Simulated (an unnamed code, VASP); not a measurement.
## Two plane-wave programs on ZnO

INCAR

```
SYSTEM = ZnO
  ALGO = Normal
  EDIFF = 1E-6
  ENCUT = 520
  GGA = PE
  ISIF = 2
  ISMEAR = -1
  LASPH = .True.
  LCHARG = .False.
  LREAL = .False.
  LWAVE = .False.
  NBANDS = 16
  NELM = 100
  PREC = Accurate
  SIGMA = 0.05
```

KPOINTS

```
k-points
0
Gamma
  11 11 11
  0 0 0
```

File POSCAR:

```
ZnO
1.0
    0.0000000000      2.1694420000      2.1694420000
    2.1694420000      0.0000000000      2.1694420000
    2.1694420000      2.1694420000      0.0000000000
Zn O
1 1
Direct
   -0.0191250000      0.0154790000     -0.0026870000
    0.5182610000      0.4881970000      0.4767460000
```

The input input.yaml:

```yaml
crystal:
  lattice:
    - [0.0, 2.169442, 2.169442]
    - [2.169442, 0.0, 2.169442]
    - [2.169442, 2.169442, 0.0]
  atoms:
    - { symbol: Zn, position: [-0.019125, 0.015479, -0.002687] }
    - { symbol: O, position: [0.518261, 0.488197, 0.476746] }
hamiltonian:
  xc: pbe
  pseudopotentials: { kind: paw }
kpoints:
  mp_grid: { grid: [11, 11, 11] }
scf:
  occupations: { method: fermi_dirac, width: 0.05 }
output:
  forces: true
  stress: true
  eigenvalues: true
  write_density: true
  write_potential: true
  elf: true
  volumetric_format: npy
```

Change from the starting cell: atoms moved at random, drawn with an rms of 0.05 Å.

Alike in both runs: task single point; functional PBE; k mesh 11 × 11 × 11; occupations fermi-dirac, width 0.05 eV; no spin polarisation.

|  | VASP | unnamed code |
| --- | --- | --- |
| version | VASP 6.6.1 | unnamed code |
| potentials or method | VASP PAW PBE potentials, release 64 (Zn, O) | unnamed-code PAW |
| plane-wave cutoff (eV) | 520 | 420 |
| valence electrons in the cell | 18 | 18 |

The unnamed code gave:

| Property | Result |
| --- | --- |
| gap on the k mesh at the Fermi level (eV) | 0.75 |
| least direct gap on the mesh (eV) | 1.88 |
| pressure (GPa) | -0.1 |
| traceless stress, the component that is largest in VASP (GPa) | 1.64 |
| rms of the force components (eV/Å) | 0.136 |

Task: Estimate VASP's values.

Result: gap on the k mesh at the Fermi level (eV): 0.72; least direct gap on the mesh (eV): 1.85; pressure (GPa): 0.9; traceless stress, the component that is largest in VASP (GPa): 1.75; rms of the force components (eV/Å): 0.153.

Atom by atom the forces differ by 0.017 eV/Å (rms over components).

Noted on the unnamed code's run: odd divisions of the mesh miss points on the zone boundary, where band edges often lie, so the gap on the mesh can be too wide.

Time and hardware:

- unnamed code: 21 s of wall time on 1 thread of an Intel Xeon Platinum 8259CL (Skylake/Cascade Lake), started by `dft run input.yaml --threads 1 --pin off --max-ram 2560MiB --backend cpu --events-out ev --progress --plain --runs-dir out`.

Each run was timed once on a host shared with other jobs, which can slow it. A time includes anything else that the run computed. The unnamed code was a development build. These times show the scale of the cost.
